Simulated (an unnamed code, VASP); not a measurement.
## Two plane-wave programs on Ga2H3

INCAR

```
SYSTEM = Ga2H3
  PREC = Accurate
  ENCUT = 520
  EDIFF = 1E-6
  ISMEAR = 0
  SIGMA = 0.1
  LREAL = .FALSE.
  LASPH = .TRUE.
  NELM = 100
  ALGO = Normal
  ISIF = 2
  LWAVE = .FALSE.
  LCHARG = .FALSE.
  GGA = PE
  NBANDS = 40
```

Contents of KPOINTS:

```
Automatic mesh
0
G
  4 4 4
  0 0 0
```

POSCAR

```
Ga2H3
1.0
    0.0000000000      3.8144925800      3.8144925800
    3.8144925800      0.0000000000      3.8144925800
    3.8144925800      3.8144925800      0.0000000000
Ga H
4 6
Direct
    0.0000000000      0.0000000000      0.0000000000
    0.7500000000      0.7500000000      0.7500000000
    0.2500000000      0.2500000000      0.2500000000
    0.5000000000      0.5000000000      0.5000000000
    0.2870163900      0.7129836100      0.7129836100
    0.7129836100      0.2870163900      0.2870163900
    0.7129836100      0.2870163900      0.7129836100
    0.2870163900      0.7129836100      0.2870163900
    0.7129836100      0.7129836100      0.2870163900
    0.2870163900      0.2870163900      0.7129836100
```

Input for the unnamed code:

```yaml
crystal:
  lattice:
    - [0.0, 3.81449258, 3.81449258]
    - [3.81449258, 0.0, 3.81449258]
    - [3.81449258, 3.81449258, 0.0]
  atoms:
    - { symbol: Ga, position: [0.0, 0.0, 0.0] }
    - { symbol: Ga, position: [0.75, 0.75, 0.75] }
    - { symbol: Ga, position: [0.25, 0.25, 0.25] }
    - { symbol: Ga, position: [0.5, 0.5, 0.5] }
    - { symbol: H, position: [0.28701639, 0.71298361, 0.71298361] }
    - { symbol: H, position: [0.71298361, 0.28701639, 0.28701639] }
    - { symbol: H, position: [0.71298361, 0.28701639, 0.71298361] }
    - { symbol: H, position: [0.28701639, 0.71298361, 0.28701639] }
    - { symbol: H, position: [0.71298361, 0.71298361, 0.28701639] }
    - { symbol: H, position: [0.28701639, 0.28701639, 0.71298361] }
basis:
  ecutwfc: 420
kpoints:
  mp_grid: { grid: [4, 4, 4] }
hamiltonian:
  xc: pbe
scf:
  occupations: { method: gaussian, width: 0.1 }
  lower_state_search: "off"
output:
  forces: true
  stress: true
  eigenvalues: true
```

Alike in both runs: task single point; functional PBE; k mesh 4 × 4 × 4; occupations gaussian, width 0.1 eV; no spin polarisation.

|  | VASP | unnamed code |
| --- | --- | --- |
| version | VASP 6.6.1 | unnamed code |
| potentials or method | VASP PAW PBE potentials, release 64 (Ga_d, H) | scalar-relativistic, plane waves, PAW |
| plane-wave cutoff (eV) | 520 | 420 |
| valence electrons in the cell | 58 | 58 |

|  | VASP | unnamed code | unnamed code less VASP |
| --- | --- | --- | --- |
| gap on the k mesh at the Fermi level (eV) | none | none | - |
| pressure (GPa) | 6.2 | 6.1 | -0.05 |
| rms of the force components (eV/Å) | 0.602 | 0.605 | +0.0034 |

Atom by atom the forces differ by 0.003 eV/Å (rms over components). A gap of «none» marks a metal or a gap that the smearing closes.

Time and hardware:

- unnamed code: 2.7 s of wall time on 1 thread of an Arm Neoverse V2, started by `dft run input.yaml --threads 1 --pin off --max-ram 2560MiB --backend cpu --events-out ev --progress --plain --runs-dir out`.

Each time is that of a single run on a host shared with other jobs, which can slow it. A run may also have computed things that aren't shown. The unnamed code was a development build.
